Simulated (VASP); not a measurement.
Wanted: the native input for a VASP 6.6.1 run.

```
Task                   : single point
Functional             : PBE
Potentials or basis    : VASP PAW PBE potentials, release 64 (Be, Te, S)
Cutoff                 : 600 eV
k mesh                 : 3 × 3 × 3
Occupations            : gaussian, width 0.15 eV
Spin                   : no spin polarisation
Dipole correction      : no
Further INCAR settings : ALGO = Normal; EDIFF = 1e-06; NBANDS = 21
```

The structure of Be3Te2S lies in POSCAR:

```
Be3Te2S
1.0
    2.5471661798      1.4706070796      6.0271223169
   -2.5471661798      1.4706070796      6.0271223169
    0.0000000000     -2.9412141592      6.0271223169
Be Te S
3 2 1
Direct
    0.0000000000      0.0000000000      0.5000000000
    0.5000000000      0.0000000000      0.0000000000
    0.0000000000      0.5000000000      0.0000000000
    0.2688695167      0.2688695167      0.2688695167
    0.7311304833      0.7311304833      0.7311304833
    0.5000000000      0.5000000000      0.5000000000
```

The cell was generated, and may not be a known phase.

One way to write it, as run:

INCAR

```
SYSTEM = Be3Te2S
  PREC = Accurate
  ENCUT = 600
  EDIFF = 1E-6
  ISMEAR = 0
  SIGMA = 0.15
  LREAL = .FALSE.
  LASPH = .TRUE.
  NELM = 120
  ALGO = Normal
  ISIF = 2
  LWAVE = .FALSE.
  LCHARG = .FALSE.
  GGA = PE
  NBANDS = 21
  GGA_COMPAT = .FALSE.
```

KPOINTS

```
regular mesh
0
G
  3 3 3
  0 0 0
```

Potentials or basis: VASP PAW PBE potentials, release 64 (Be, Te, S).

The run is started by

```console
$ cat potpaw_PBE.64/Be/POTCAR potpaw_PBE.64/Te/POTCAR potpaw_PBE.64/S/POTCAR > POTCAR
$ mpirun -np 1 vasp_std > vasp.out
```

Results of the run:

* Pressure: 0.3 GPa
* Largest force: 0.081 eV/Å
* Band gap on the k mesh: 0.52 eV (least direct gap 0.74 eV)

Caveat: the k points lie up to 0.49 Å⁻¹ apart; semilocal functionals underestimate gaps, and a narrow one can read as zero; spin-orbit coupling is left out, which moves the levels of the heavy elements.

Wall time 61 s on 1 thread of Intel Xeon 8481C, with other jobs on the host, peak memory 0.36 GiB.
